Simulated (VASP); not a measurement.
Runs of VASP 6.6.1 on V. The structure is that of space group P6/mmm (No. 191), or close to it. The cells are those of the table. This isn't the form of V at room conditions, which is bcc.

| cell | gap on the mesh (eV) | pressure (GPa) |
| --- | --- | --- |
| a = 4.267, b = 4.267, c = 2.290 Å, angles 90.0, 90.0, 120.0°, 3 atoms | none | 29.0 |
| a = 4.331, b = 4.331, c = 2.324 Å, angles 90.0, 90.0, 120.0°, 3 atoms | none | 17.5 |
| a = 4.568, b = 4.568, c = 2.452 Å, angles 90.0, 90.0, 120.0°, 3 atoms | none | (a) |
| a = 4.453, b = 4.453, c = 2.390 Å, angles 90.0, 90.0, 120.0°, 3 atoms | none | 0.2 |
| a = 4.393, b = 4.393, c = 2.358 Å, angles 90.0, 90.0, 120.0°, 3 atoms | none | (b) |

Alike in all rows: task single point; level PBE; potentials or basis VASP PAW PBE potentials, release 64 (V_sv); no spin polarisation; k mesh 11 × 11 × 17; cutoff (eV) 520; smearing fermi-dirac 0.1 eV.

Fill in the values left out.

(a) -11.4; (b) 8.0.

Caveats: the cell stands under pressure (at least some runs); the cell stands under tension (at least some runs).

A gap of «none» marks levels without a gap at the run's occupations.

Cost: 5 timed runs behind this (PBE single point; inputs of 3 atoms) took 53 to 75 s of wall time each (median 68 s), on one MPI rank of Intel Xeon 6975P-C (Granite Rapids). Launch command: `mpirun -np 1 vasp_std > vasp.out`. The hosts were shared with other jobs.
